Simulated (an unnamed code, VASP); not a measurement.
# CsAg2: VASP beside the unnamed code

```
CELL_PARAMETERS angstrom
5.75929 0.00000 0.00000
0.00000 5.75929 0.00000
0.00000 0.00000 5.75929
ATOMIC_POSITIONS crystal
Cs 0.00000 0.00000 0.00000
Cs 0.50000 0.50000 0.50000
Ag 0.25000 0.25000 0.25000
Ag 0.25000 0.75000 0.75000
Ag 0.75000 0.75000 0.25000
Ag 0.75000 0.25000 0.75000
```

Alike in both runs: task relaxation of cell and atoms; functional PBE; k mesh 4 × 4 × 4; occupations gaussian, width 0.1 eV; no spin polarisation.

|  | VASP | unnamed code |
| --- | --- | --- |
| version | VASP 6.6.1 | unnamed code |
| potentials or method | VASP PAW PBE potentials, release 64 (Cs_sv, Ag_sv_GW) | scalar-relativistic, plane waves, PAW |
| plane-wave cutoff (eV) | 630 | 420 |
| valence electrons in the cell | 94 | 94 |

```tsv
	VASP	unnamed code	unnamed code less VASP
gap on the k mesh at the Fermi level, each at its own relaxed structure (eV)	none	none	-
relaxed volume (Å³/atom)	72.98	79.32	+6.336
relaxed length of the cell vector where the two differ most in proportion (Å)	7.594	7.807	+0.2137
```

A gap of «none» marks a metal or a gap that the smearing closes. One of these differences is far larger than is usual between the two programs; its cause wasn't traced.

Neither program's run includes spin-orbit coupling. Noted on VASP's run: the volume moved by over 15 %.

Time and hardware:

|  | VASP | unnamed code |
| --- | --- | --- |
| wall time | not given | 155 s |
| run on | 1 core | 1 thread |
| processor | Intel Xeon Platinum 8259CL (Skylake/Cascade Lake) | Arm Neoverse V1 |
| launch command | `mpirun -np 1 vasp_std > vasp.out` | `dft run input.yaml --threads 1 --pin off --max-ram 2560MiB --backend cpu --events-out ev --progress --plain --runs-dir out` |

Each time is that of a single run on a host shared with other jobs, which can slow it. The unnamed code's time covers its whole relaxation, of 11 steps. The unnamed code was a development build. These times show the scale of the cost.
